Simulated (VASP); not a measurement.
Input of a VASP 6.6.1 run:

The input INCAR:

```
PREC     = Accurate       # precision mode
ENCUT    = 600            # plane-wave cutoff, eV
EDIFF    = 1E-6           # SCF threshold, eV
ISMEAR   = 0              # smearing method
SIGMA    = 0.01           # smearing width, eV
LREAL    = F              # projectors in reciprocal space
LASPH    = T              # aspherical terms in the spheres
NELM     = 120            # most SCF steps
ALGO     = Normal         # electronic algorithm
ISIF     = 2              # what is computed and relaxed
LWAVE    = F              # write WAVECAR
LCHARG   = F              # write CHGCAR
GGA      = PE             # functional
NBANDS   = 25             # bands
GGA_COMPAT= F
```

File KPOINTS:

```
regular mesh
0
Gamma
  4 4 4
```

The input POSCAR:

```
Na3SF
1.0
    5.2819179996      0.0000000000      0.0000000000
    0.0000000000      5.2819179996      0.0000000000
    0.0000000000      0.0000000000      5.2819179996
F S Na
1 1 3
Direct
    0.0000000000      0.0000000000      0.0000000000
    0.5000000000      0.5000000000      0.5000000000
    0.5000000000      0.5000000000      0.0000000000
    0.5000000000      0.0000000000      0.5000000000
    0.0000000000      0.5000000000      0.5000000000
```

Potentials or basis: VASP PAW PBE potentials, release 64 (F, S, Na_pv).

Run with:

```bash
$ cat potpaw_PBE.64/F/POTCAR potpaw_PBE.64/S/POTCAR potpaw_PBE.64/Na_pv/POTCAR > POTCAR
$ mpirun -np 1 vasp_std > vasp.out
```

Question: Predict the band gap on the k mesh.

Answer: 2.52 eV.

Question: What does it give for the pressure?

Answer: -1.0 GPa.

Timing: the PBE single point behind this (5 atoms in its input) took 29 s of wall time on one MPI rank of Intel Xeon 8481C. The host was shared with other jobs.
